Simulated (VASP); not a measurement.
Input of a VASP 6.6.1 run:

Contents of INCAR:

```
SYSTEM = Al3InH
PREC = Accurate ; ENCUT = 500
EDIFF = 1E-7 ; ISMEAR = 0
SIGMA = 0.1 ; LREAL = .FALSE.
LASPH = .TRUE. ; NELM = 120
ALGO = Normal ; ISIF = 3
LWAVE = .FALSE. ; LCHARG = .FALSE.
GGA = PE ; IBRION = 2
NSW = 90 ; EDIFFG = -0.04
GGA_COMPAT = .FALSE. ; NELMIN = 4
```

KPOINTS

```
regular mesh
0
G
  4 4 4
  0 0 0
```

File POSCAR:

```
Al3InH
1.0
    4.1038922700      0.0000000000      0.0000000000
    0.0000000000      4.1038922700      0.0000000000
    0.0000000000      0.0000000000      4.1038922700
Al In H
3 1 1
Direct
    0.0000000000      0.5000000000      0.5000000000
    0.5000000000      0.0000000000      0.5000000000
    0.5000000000      0.5000000000      0.0000000000
    0.0000000000      0.0000000000      0.0000000000
    0.5000000000      0.5000000000      0.5000000000
```

Potentials or basis: VASP PAW PBE potentials, release 64 (Al, In_d, H).

Command:

```bash
$ cat potpaw_PBE.64/Al/POTCAR potpaw_PBE.64/In_d/POTCAR potpaw_PBE.64/H/POTCAR > POTCAR
$ mpirun -np 1 vasp_std > vasp.out
```

What does it give for the relaxed cell?

a = 4.285 Å, b = 4.285 Å, c = 4.285 Å, α = 90.00°, β = 90.00°, γ = 90.00°.

Predict the space group after relaxing (to 0.1 Å).

Pm-3m (No. 221).

Estimate the relaxed volume.

15.73 Å³/atom.

Predict the band gap on the k mesh.

zero (an odd number of electrons rules out a gap without spin polarisation).

Final structure:
```
Al In H
1.0
     4.28488    0.00000    0.00000
     0.00000    4.28488    0.00000
     0.00000    0.00000    4.28488
Al In H
3 1 1
Direct
  0.00000 0.50000 0.50000
  0.50000 0.00000 0.50000
  0.50000 0.50000 0.00000
  0.00000 0.00000 0.00000
  0.50000 0.50000 0.50000
```

Caveat: the k points lie up to 0.37 Å⁻¹ apart in the final cell, too coarse for converged energies and pressures of a metal; spin-orbit coupling is left out, which moves the levels of the heavy elements.

The PBE cell relaxation behind this (5 atoms in its input) took 25 s on one MPI rank of Intel Xeon 8481C. The host was shared, so the time is rough.
